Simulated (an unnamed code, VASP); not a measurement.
Given: the input of a run of VASP 6.6.1 on TaC.

The input INCAR:

```
SYSTEM = TaC
  PREC = Accurate
  ENCUT = 600
  EDIFF = 1E-6
  ISMEAR = 0
  SIGMA = 0.03
  LREAL = .False.
  LASPH = .True.
  NELM = 120
  ALGO = Normal
  ISIF = 2
  LWAVE = .False.
  LCHARG = .False.
  GGA = PE
  NBANDS = 14
  GGA_COMPAT = .False.
```

The input KPOINTS:

```
Automatic mesh
0
Gamma
  10 10 10
  0 0 0
```

File POSCAR:

```
TaC
1.0
    0.0000000000      2.2230000000      2.2230000000
    2.2230000000      0.0000000000      2.2230000000
    2.2230000000      2.2230000000      0.0000000000
Ta C
1 1
Direct
    0.0000000000      0.0000000000      0.0000000000
    0.5000000000      0.5000000000      0.5000000000
```

Potentials or basis: VASP PAW PBE potentials, release 64 (Ta_pv, C).

Run with:

```console
$ cat potpaw_PBE.64/Ta_pv/POTCAR potpaw_PBE.64/C/POTCAR > POTCAR
$ mpirun -np 1 vasp_std > vasp.out
```

Question: Translate it to the unnamed code. Potentials there: unnamed-code PAW.

Answer: As run (the cutoff follows the program's own potentials):

input.yaml

```yaml
crystal:
  lattice:
    - [0.0, 2.223, 2.223]
    - [2.223, 0.0, 2.223]
    - [2.223, 2.223, 0.0]
  atoms:
    - { symbol: Ta, position: [0.0, 0.0, 0.0] }
    - { symbol: C, position: [0.5, 0.5, 0.5] }
hamiltonian:
  xc: pbe
  pseudopotentials: { kind: paw }
kpoints:
  mp_grid: { grid: [10, 10, 10] }
scf:
  occupations: { method: gaussian, width: 0.03 }
output:
  forces: true
  stress: true
  eigenvalues: true
```

Potentials or basis: unnamed-code PAW.

Launch:

```console
$ dft run input.yaml --threads 2 --pin off --max-ram 5632MiB --backend cpu --events-out ev --progress --plain --runs-dir out
```

Both were run:

|  | VASP | unnamed code | unnamed code less VASP |
| --- | --- | --- | --- |
| gap on the k mesh at the Fermi level (eV) | none | none | - |
| pressure (GPa) | 7.2 | 6.6 | -0.64 |

A gap of «none» marks a metal or a gap that the smearing closes. With one functional, cell and mesh, what is left measures potentials, basis and numerics. VASP's potentials hold 15 valence electrons a cell and the unnamed code's 17, so a difference there can come from the potentials and not from the codes.

Neither program's run includes spin-orbit coupling.

Time and hardware:

|  | VASP | unnamed code |
| --- | --- | --- |
| wall time | not given | 0.56 s |
| run on | 1 core | 2 threads |
| processor | Intel Xeon 8259CL | Arm Neoverse V2 |
| launch command | `mpirun -np 1 vasp_std > vasp.out` | `dft run input.yaml --threads 2 --pin off --max-ram 5632MiB --backend cpu --events-out ev --progress --plain --runs-dir out` |

Each run was timed once on a shared host, so it is rough. A time includes anything else that the run computed. The unnamed code was a development build. These times show the scale of the cost.
